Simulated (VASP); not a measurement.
# Be (Fd-3m) in VASP: notebook

The runs below take Be through single point, with LDA.

Program: VASP 6.6.1. These are calculated values, not measurements. Logs are shortened: lines on timing, memory, paths and dates and some standing lists are left out, and cuts for length are marked.

### Step 1. The cell of the first run

The structure is cubic, space group Fd-3m (No. 227). The conventional cell has a = 4.826 Å, b = 4.826 Å, c = 4.826 Å, α = 90.00°, β = 90.00°, γ = 90.00°. Within 2.8 Å of Be (site symmetry -43m) lie 4 Be at 2.09 Å.

This isn't the form of Be at room conditions, which is hcp.

### Step 2. Single point, LDA

INCAR

```
ALGO = Normal
EDIFF = 1E-6
ENCUT = 600
GGA_COMPAT = F
ISIF = 2
ISMEAR = 0
LASPH = T
LCHARG = T
LELF = T
LREAL = F
LVHAR = T
LWAVE = F
NBANDS = 9
NELM = 120
PREC = Accurate
SIGMA = 0.05
```

KPOINTS

```
k-points
0
Gamma
  17 17 17
```

POSCAR

```
Be
1.0
    0.0000000000      2.4129102675      2.4129102675
    2.4129102675      0.0000000000      2.4129102675
    2.4129102675      2.4129102675      0.0000000000
Be
2
Direct
    0.0000000000      0.0000000000      0.0000000000
    0.2500000000      0.2500000000      0.2500000000
```

Potentials or basis: VASP PAW LDA potentials, release 64 (Be).

Launch:

```bash
> cat potpaw_LDA.64/Be/POTCAR > POTCAR
> mpirun -np 1 vasp_std > vasp.out
```

OUTCAR:

```text
EDIFF = 1E-6
   ENCUT = 600
   ISIF = 2
   ISMEAR = 0
   LASPH = T
   LREAL = F
   NELM = 120
   PREC = Accurate

 ion  position               nearest neighbor table
   1  0.000  0.000  0.000-   2 2.09   2 2.09   2 2.09   2 2.09
   2  0.250  0.250  0.250-   1 2.09   1 2.09   1 2.09   1 2.09

  LATTYP: Found a face centered cubic cell.
 ALAT       =     4.8258205350

  Lattice vectors:

 A1 = (   0.0000000000,   2.4129102675,   2.4129102675)
 A2 = (   2.4129102675,   0.0000000000,   2.4129102675)
 A3 = (   2.4129102675,   2.4129102675,   0.0000000000)

Analysis of symmetry for initial positions (statically):
=====================================================================
 Subroutine PRICEL returns:
 Original cell was already a primitive cell.

 Routine SETGRP: Setting up the symmetry group for a
 face centered cubic supercell.

 Subroutine GETGRP returns: Found 48 space group operations
 (whereof 24 operations were pure point group operations)
 out of a pool of 48 trial point group operations.

The static configuration has the point symmetry T_d .
 The point group associated with its full space group is O_h .

Analysis of symmetry for dynamics (positions and initial velocities):
=====================================================================
 Subroutine PRICEL returns:
 Original cell was already a primitive cell.

 Routine SETGRP: Setting up the symmetry group for a
 face centered cubic supercell.

 Subroutine GETGRP returns: Found 48 space group operations
 (whereof 24 operations were pure point group operations)
 out of a pool of 48 trial point group operations.

The dynamic configuration has the point symmetry T_d .
 The point group associated with its full space group is O_h .

 Subroutine INISYM returns: Found 48 space group operations
 (whereof 24 operations are pure point group operations),
 and found     1 'primitive' translations

----------------------------------------------------------------------------------------

                                     Primitive cell

  volume of cell :      28.0966

  direct lattice vectors                    reciprocal lattice vectors
     0.000000000  2.412910268  2.412910268    -0.207218647  0.207218647  0.207218647
     2.412910268  0.000000000  2.412910268     0.207218647 -0.207218647  0.207218647
     2.412910268  2.412910268  0.000000000     0.207218647  0.207218647 -0.207218647

  length of vectors
     3.412370425  3.412370425  3.412370425     0.358913224  0.358913224  0.358913224
[... 80 lines left out ...]
   NELM   =    120;   NELMIN=  2; NELMDL= -5     # of ELM steps
   EDIFF  = 0.1E-05   stopping-criterion for ELM
   LREAL  =      F    real-space projection
   EDIFFG = 0.1E-04   stopping-criterion for IOM
   NSW    =      0    number of steps for IOM
   IBRION =     -1    ionic relax: 0-MD 1-quasi-New 2-CG
   NFREE  =      0    steps in history (QN), initial steepest desc. (CG)
   ISIF   =      2    stress and relaxation
   ISYM   =      2    0-nonsym 1-usesym 2-fastsym
   POTIM  = 0.5000    time-step for ionic-motion
   TEBEG  =    0.0;   TEEND  =   0.0 temperature during run
   PSTRESS=    0.0 pullay stress
   NELECT =       4.0000    total number of electrons
   NUPDOWN=      -1.0000    fix difference up-down
   EMIN   =  10.00;   EMAX   =-10.00  energy-range for DOS
   EFERMI =   0.00;   METHOD = LEGACY
   ISMEAR =     0;   SIGMA  =   0.05  broadening in eV -4-tet -1-fermi 0-gaus
   EFERMI_NEDOS =   21; number of points for ismear=-14 and -15
   IALGO  =     38    algorithm
   IMIX   =      4    mixing-type and parameters
     AMIX     =   0.40;   BMIX     =  1.00
     AMIX_MAG =   1.60;   BMIX_MAG =  1.00
  volume/ion in A,a.u.               =      14.05        94.80
  Fermi-wavevector in a.u.,A,eV,Ry     =   0.854825  1.615384  9.942118  0.730725
  Thomas-Fermi vector in A             =   1.971480
   LORBIT       =      0    0 simple, 1 ext, 2 COOP (PROOUT), +10 PAW based schemes
   GGA     = CA    functional components
   LHFCALC =     F    Hartree Fock is set to
   AEXX    =    0.0000 exact exchange contribution
   IVDW    =     0    specifies the selected vdW correction
   LEPSILON=     F    determine dielectric tensor
   LRPA    =     F    only Hartree local field effects (RPA)
 non-spin polarized calculation
 Gauss-broadening in eV      SIGMA  =   0.05
  energy-cutoff  :      600.00
  volume of cell :       28.10
 maximum number of plane-waves:       954
   NGX = 13   NGY = 13   NGZ = 13

 number of electron       4.0000000 magnetization

 Free energy of the ion-electron system (eV)
  ---------------------------------------------------
  ext. energy  EPLUGINS =         0.00000000
  ---------------------------------------------------
  free energy    TOTEN  =        -4.94067541 eV

  energy without entropy =       -4.93939227  energy(sigma->0) =       -4.94003384

 E-fermi :   1.8257     XC(G=0):  -8.7173

 val. band max:        1.8144160016   @ k =   0.4118   0.3529   0.0000
 cond. band min:       1.8592750929   @ k =   0.3529   0.1176   0.0588
 fundamental gap:      0.0448590913
 Fermi energy:         1.8256787673

 k-point     1 :       0.0000    0.0000    0.0000
  band No.  band energies     occupation
      1      -5.5374      2.00000
      2       6.6679      0.00000
      3       6.6679      0.00000
      4       6.6679      0.00000
      5       9.2766      0.00000
      6       9.2766      0.00000
      7       9.2766      0.00000
      8      16.4466      0.00000
      9      16.6876      0.00000
[... 265 lines left out ...]
 k-point    24 :      -0.1176    0.0588    0.0000
  band No.  band energies     occupation
      1      -5.2027      2.00000
      2       4.8498      0.00000
      3       5.5282      0.00000
      4       6.3869      0.00000
      5       9.7163      0.00000
      6      10.4011      0.00000
      7      10.6816      0.00000
      8      15.3083      0.00000
      9      16.1381      0.00000

 [... further k-points ...]
[... 5 lines left out ...]
  --------------------------------------------------------------------------------------
  -------------------------------------------------------------------------------------
  Total        0.0272076      0.0272076      0.0272076     -0.0000000     -0.0000000      0.0000000
  in kB        1.5514842      1.5514842      1.5514842     -0.0000000     -0.0000000      0.0000000
  external PRESSURE =       1.5514842 kB  Pullay stress =       0.0000000 kB

 VOLUME and BASIS-vectors are now :
 -----------------------------------------------------------------------------
  energy-cutoff  :      600.00
  volume of cell :       28.10
      direct lattice vectors                 reciprocal lattice vectors
     0.000000000  2.412910268  2.412910268    -0.207218647  0.207218647  0.207218647
     2.412910268  0.000000000  2.412910268     0.207218647 -0.207218647  0.207218647
     2.412910268  2.412910268  0.000000000     0.207218647  0.207218647 -0.207218647

 POSITION                                       TOTAL-FORCE (eV/Angst)
 -----------------------------------------------------------------------------------
      0.00000      0.00000      0.00000        -0.000000     -0.000000     -0.000000
      1.20646      1.20646      1.20646         0.000000      0.000000      0.000000
 -----------------------------------------------------------------------------------
    total drift:                                0.000000      0.000000     -0.000000

  FREE ENERGIE OF THE ION-ELECTRON SYSTEM (eV)
  ---------------------------------------------------
  free  energy   TOTEN  =        -4.9406754123 eV

  energy  without entropy=       -4.9393922722  energy(sigma->0) =       -4.94003384
```

OSZICAR:

```text
N       E                     dE             d eps       ncg     rms          rms(c)
DAV:   1    -0.107176117294E+01   -0.10718E+01   -0.17954E+03  2970   0.390E+02
DAV:   2    -0.492489198922E+01   -0.38531E+01   -0.37246E+01  4260   0.399E+01
DAV:   3    -0.498352251976E+01   -0.58631E-01   -0.56406E-01  3554   0.389E+00
DAV:   4    -0.498361618962E+01   -0.93670E-04   -0.93663E-04  4082   0.150E-01
DAV:   5    -0.498361622303E+01   -0.33407E-07   -0.33543E-07  3482   0.265E-03    0.937E-01
DAV:   6    -0.495442940834E+01    0.29187E-01   -0.94687E-03  3436   0.411E-01    0.557E-01
DAV:   7    -0.494066463992E+01    0.13765E-01   -0.17593E-02  3721   0.556E-01    0.253E-02
DAV:   8    -0.494067551240E+01   -0.10872E-04   -0.15901E-04  3398   0.802E-02    0.615E-03
DAV:   9    -0.494067541231E+01    0.10009E-06   -0.16641E-06  3805   0.851E-03
   1 F= -.49406754E+01 E0= -.49400338E+01  d E =-.128314E-02
```

stdout:

```text
POSCAR found type information on POSCAR Be
 POSCAR found :  1 types and       2 ions
 scaLAPACK will be used
 LDA part: xc-table for (Slater(with rela. corr.)+CA(PZ))
 , standard interpolation
 POSCAR, INCAR and KPOINTS ok, starting setup
 FFT: planning ... GRIDC
 FFT: planning ... GRID_SOFT
 FFT: planning ... GRID
 WAVECAR not read
 entering main loop
```

Run time: 26 s. Hardware: 1 thread of Intel Xeon 8481C, shared host; peak memory 0.16 GiB.

What came out:

- Free energy: -4.9407 eV
- Pressure: 0.2 GPa
- Band gap on the k mesh: zero (bands 2 and 3 overlap by 6.33 eV)

Levels at points of the mesh, in eV from the Fermi level:
```
           k point  band 1  band 2  band 3  band 4  band 5  band 6  band 7
(0.00, 0.00, 0.00)   -7.36    4.84    4.84    4.84    7.45    7.45    7.45
```

### Step 3. Single point, LDA

This run uses another cell than the first one, of 13.84 Å³/atom.

INCAR

```
SYSTEM = Be
ALGO = Normal ; EDIFF = 1E-6
ENCUT = 600 ; GGA_COMPAT = .FALSE.
ISIF = 2 ; ISMEAR = 0
LASPH = .TRUE. ; LCHARG = .FALSE.
LREAL = .FALSE. ; LWAVE = .FALSE.
NBANDS = 9 ; NELM = 120
PREC = Accurate ; SIGMA = 0.05
```

KPOINTS

```
k-points
0
G
  17 17 17
  0 0 0
```

POSCAR

```
Be
1.0
    0.0000000000      2.4007848856      2.4007848856
    2.4007848856      0.0000000000      2.4007848856
    2.4007848856      2.4007848856      0.0000000000
Be
2
Direct
    0.0000000000      0.0000000000      0.0000000000
    0.2500000000      0.2500000000      0.2500000000
```

Potentials or basis: VASP PAW LDA potentials, release 64 (Be).

Launch:

```bash
> cat potpaw_LDA.64/Be/POTCAR > POTCAR
> mpirun -np 1 vasp_std > vasp.out
```

Wall time 22 s (1 thread of Intel Xeon 8481C, shared host); peak memory 0.16 GiB.

The run converged. Its results:

* Free energy: -4.9393 eV
* Pressure: 0.9 GPa
* Band gap on the k mesh: zero (bands 2 and 3 overlap by 6.40 eV)

Levels at points of the mesh, in eV from the Fermi level:
| k point | band 1 | band 2 | band 3 | band 4 | band 5 | band 6 |
| --- | --- | --- | --- | --- | --- | --- |
| (0.00, 0.00, 0.00) | -7.42 | 4.89 | 4.89 | 4.89 | 7.52 | 7.52 |

### Step 4. Single point, LDA

INCAR

```
SYSTEM = Be
ALGO = Normal ; EDIFF = 1E-6
ENCUT = 600 ; GGA_COMPAT = .False.
ISIF = 2 ; ISMEAR = 0
LASPH = .True. ; LCHARG = .False.
LREAL = .False. ; LWAVE = .False.
NBANDS = 9 ; NELM = 120
PREC = Accurate ; SIGMA = 0.05
```

KPOINTS

```
k-points
0
Gamma
  17 17 17
  0 0 0
```

POSCAR

```
Be
1.0
    0.0000000000      2.4129102675      2.4129102675
    2.4129102675      0.0000000000      2.4129102675
    2.4129102675      2.4129102675      0.0000000000
Be
2
Direct
    0.0000000000      0.0000000000      0.0000000000
    0.2500000000      0.2500000000      0.2500000000
```

Launch:

```bash
> cat potpaw_LDA.64/Be/POTCAR > POTCAR
> mpirun -np 1 vasp_std > vasp.out
```

It took 19 s on 1 thread of Intel Xeon 8481C, shared host; peak memory 0.16 GiB.

The run converged. Its results:

```
Free energy            : -4.9407 eV
Pressure               : 0.2 GPa
Band gap on the k mesh : zero (bands 2 and 3 overlap by 6.33 eV)
```

Levels at points of the mesh, in eV from the Fermi level:
```tsv
k point	band 1	band 2	band 3	band 4	band 5	band 6	band 7
(0.00, 0.00, 0.00)	-7.36	4.84	4.84	4.84	7.45	7.45	7.45
```

### Step 5. Single point, LDA

INCAR

```
SYSTEM = Be
ALGO = Normal
EDIFF = 1E-6
ENCUT = 600
GGA_COMPAT = .FALSE.
ISIF = 2
ISMEAR = 0
LASPH = .TRUE.
LCHARG = .FALSE.
LREAL = .FALSE.
LWAVE = .FALSE.
NBANDS = 9
NELM = 120
PREC = Accurate
SIGMA = 0.05
```

KPOINTS

```
k-points
0
G
  18 18 18
  0 0 0
```

POSCAR is that of step 4.

Launch:

```bash
> cat potpaw_LDA.64/Be/POTCAR > POTCAR
> mpirun -np 1 vasp_std > vasp.out
```

It took 22 s on 1 thread of Intel Xeon 8481C, shared host; peak memory 0.17 GiB.

It converged, with:

```yaml
Free_energy: -4.9417 eV
Pressure: 0.1 GPa
Band_gap_on_the_k_mesh: zero (bands 2 and 3 overlap by 6.35 eV)
```

Levels at points of the mesh, in eV from the Fermi level:
```
           k point  band 1  band 2  band 3  band 4  band 5  band 6
(0.00, 0.00, 0.00)   -7.39    4.81    4.81    4.81    7.42    7.42
(0.50, 0.00, 0.00)   -3.63   -3.63    3.04    3.04    8.62    8.62
(0.50, 0.50, 0.00)   -2.41   -2.41    0.68    0.68    6.41    6.41
```

### Step 6. Single point, LDA

This run uses another cell than the first one, of 14.26 Å³/atom.

INCAR

```
SYSTEM = Be
ALGO = Normal ; EDIFF = 1E-6
ENCUT = 600 ; GGA = CA
GGA_COMPAT = .False. ; ISIF = 2
ISMEAR = 0 ; LASPH = .True.
LCHARG = .True. ; LELF = .True.
LREAL = .False. ; LVHAR = .True.
LWAVE = .False. ; NBANDS = 9
NELM = 120 ; PREC = Accurate
SIGMA = 0.05
```

KPOINTS

```
k-points
0
Gamma
  17 17 17
  0 0 0
```

POSCAR

```
Be
1.0
    0.0000000000      2.4249149938      2.4249149938
    2.4249149938      0.0000000000      2.4249149938
    2.4249149938      2.4249149938      0.0000000000
Be
2
Direct
    0.0000000000      0.0000000000      0.0000000000
    0.2500000000      0.2500000000      0.2500000000
```

Potentials or basis: VASP PAW LDA potentials, release 64 (Be).

Launch:

```bash
> cat potpaw_LDA.64/Be/POTCAR > POTCAR
> mpirun -np 1 vasp_std > vasp.out
```

It took 22 s on 1 thread of Intel Xeon 8481C, shared host; peak memory 0.16 GiB.

It converged, with:

```
Free energy            : -4.9402 eV
Pressure               : -0.5 GPa
Band gap on the k mesh : zero (bands 2 and 3 overlap by 6.25 eV)
```

Levels at points of the mesh, in eV from the Fermi level:
| k point | band 1 | band 2 | band 3 | band 4 | band 5 | band 6 | band 7 |
| --- | --- | --- | --- | --- | --- | --- | --- |
| (0.00, 0.00, 0.00) | -7.30 | 4.79 | 4.79 | 4.79 | 7.38 | 7.38 | 7.38 |

### Step 7. The runs side by side

```tsv
cell	k mesh	gap on the mesh (eV)	pressure (GPa)
a = 3.412 Å, angles 60.0°, 2 atoms	17 × 17 × 17	none	0.2
a = 3.395 Å, angles 60.0°, 2 atoms	17 × 17 × 17	none	0.9
a = 3.412 Å, angles 60.0°, 2 atoms	18 × 18 × 18	none	0.1
a = 3.429 Å, angles 60.0°, 2 atoms	17 × 17 × 17	none	-0.5
```

Alike in all rows: task single point; level LDA; potentials or basis VASP PAW LDA potentials, release 64 (Be); no spin polarisation; cutoff (eV) 600; smearing gaussian 0.05 eV.

Absolute energies hang on the potentials; compare differences alone.

The gap in the log of VASP goes by the Fermi energy; the results here count the filled bands.